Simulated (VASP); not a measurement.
Write the native input for VASP 6.6.1 that does the following.

* Task: single point
* Functional: LDA
* Potentials or basis: VASP PAW LDA potentials, release 64 (B)
* Cutoff: 500 eV
* k mesh: 23 × 23 × 23
* Occupations: fermi-dirac, width 0.08 eV
* Spin: no spin polarisation
* Dipole correction: no
* Further INCAR settings: ALGO = Normal; EDIFF = 1e-06; NBANDS = 8

The structure of B lies in POSCAR:

```
B
1.0
    1.5638847423      0.0000000000      0.0000000000
    0.0000000000      1.5638847423      0.0000000000
    0.0000000000      0.0000000000      1.5638847423
B
1
Direct
    0.0000000000      0.0000000000      0.0000000000
```

This isn't the form of B at room conditions, which is rhombohedral.

The input as run:

INCAR

```
PREC = Accurate ; ENCUT = 500
EDIFF = 1E-6 ; ISMEAR = -1
SIGMA = 0.08 ; LREAL = F
LASPH = T ; NELM = 120
ALGO = Normal ; ISIF = 2
LWAVE = F ; LCHARG = F
GGA = CA ; NBANDS = 8
GGA_COMPAT = F
```

KPOINTS

```
Automatic mesh
0
Gamma
  23 23 23
```

Potentials or basis: VASP PAW LDA potentials, release 64 (B).

Run with:

```sh
$ cat potpaw_LDA.64/B/POTCAR > POTCAR
$ mpirun -np 1 vasp_std > vasp.out
```

Results of the run:

```
Pressure               : 331.9 GPa
Band gap on the k mesh : zero (an odd number of electrons rules out a gap without spin polarisation)
```

Caveat: the cell stands under pressure; an odd number of electrons without spin polarisation forces a metal; a magnetic or distorted state may lie lower.

Wall time 3.2 s on 1 thread of Intel Xeon 8481C (shared host), peak memory 0.11 GiB.
